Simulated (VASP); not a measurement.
Here is a VASP 6.6.1 calculation.

Contents of INCAR:

```
ALGO = Normal ; EDIFF = 1E-8
ENCUT = 520 ; GGA = CA
GGA_COMPAT = False ; ISIF = 2
ISMEAR = -1 ; LASPH = True
LCHARG = False ; LEFG = True
LREAL = False ; LWAVE = False
NBANDS = 14 ; NELM = 120
PREC = Accurate ; SIGMA = 0.05
```

Contents of KPOINTS:

```
k-points
0
Gamma
  12 12 12
```

POSCAR

```
HfC
1.0
    0.0000000000      2.3250000000      2.2785000000
    2.3250000000      0.0000000000      2.2785000000
    2.3250000000      2.3250000000      0.0000000000
Hf C
1 1
Direct
    0.5000000000      0.5000000000      0.5000000000
    0.0000000000      0.0000000000      0.0000000000
```

Potentials or basis: VASP PAW LDA potentials, release 64 (Hf_pv, C).

Command:

```sh
$ cat potpaw_LDA.64/Hf_pv/POTCAR potpaw_LDA.64/C/POTCAR > POTCAR
$ mpirun -np 1 vasp_std > vasp.out
```

Problem. Estimate the band gap on the k mesh.

Solution. Zero (bands 7 and 8 overlap by 1.66 eV).

Problem. What does it give for the pressure?

Solution. -6.7 GPa.

Electric field gradients, principal values (V/Å²):
```csv
atom,least,middle,greatest (by size)
1 Hf,33.063,33.063,-66.127
2 C,1.353,1.354,-2.707
```

Caveat: the cell differs from its parent crystal (zz strain of -2 %); the stress differs along the axes, from -10 to -1 GPa; without QUAD_EFG the Cq values of the log hold for a quadrupole moment of 1 mb, not for the nuclei; spin-orbit coupling is left out, which moves the levels of the heavy elements.

Time and hardware: the VASP run behind this (2 atoms in its input) took 60 s (wall time) on one MPI rank of Intel Xeon 8481C. The host was shared, so the time is rough.
